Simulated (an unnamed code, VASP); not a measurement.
**Sb: VASP beside the unnamed code**

```
Sb
1.0
     2.94745    0.00000    0.00000
     0.00000    2.94745    0.00000
     0.00000    0.00000    2.94745
Sb
1
Direct
  0.00000 0.00000 0.00000
```

Alike in both runs: task single point; functional LDA; k mesh 14 × 14 × 14; occupations gaussian, width 0.1 eV; no spin polarisation.

|  | VASP | unnamed code |
| --- | --- | --- |
| version | VASP 6.6.1 | unnamed code |
| potentials or method | VASP PAW LDA potentials, release 64 (Sb), cutoff 500 eV | scalar-relativistic, plane waves, PAW |
| valence electrons in the cell | 5 | 15 |

VASP gave:

* gap on the k mesh at the Fermi level (eV): none
* pressure (GPa): 7.8

Question: Estimate the unnamed code's values.

Answer: gap on the k mesh at the Fermi level (eV): none; pressure (GPa): 7.4.

LDA's correlation is that of Perdew and Zunger in VASP and of Perdew and Wang (1992) in the unnamed code. A gap of «none» marks a metal or a gap that the smearing closes. VASP's potentials hold 5 valence electrons a cell and the unnamed code's 15, so a difference there can come from the potentials and not from the codes.

Neither program's run includes spin-orbit coupling.

Cost of the runs:

- unnamed code: 0.58 s of wall time on 4 threads of an AMD EPYC 7R43 (Zen 3), started by `dft run input.yaml --threads 4 --pin off --max-ram 10240MiB --backend cpu --events-out ev --progress --plain --runs-dir out`.

Each time is that of a single run on a shared host, so it is rough. A time includes anything else that the run computed. The unnamed code was a development build. These times show the scale of the cost.
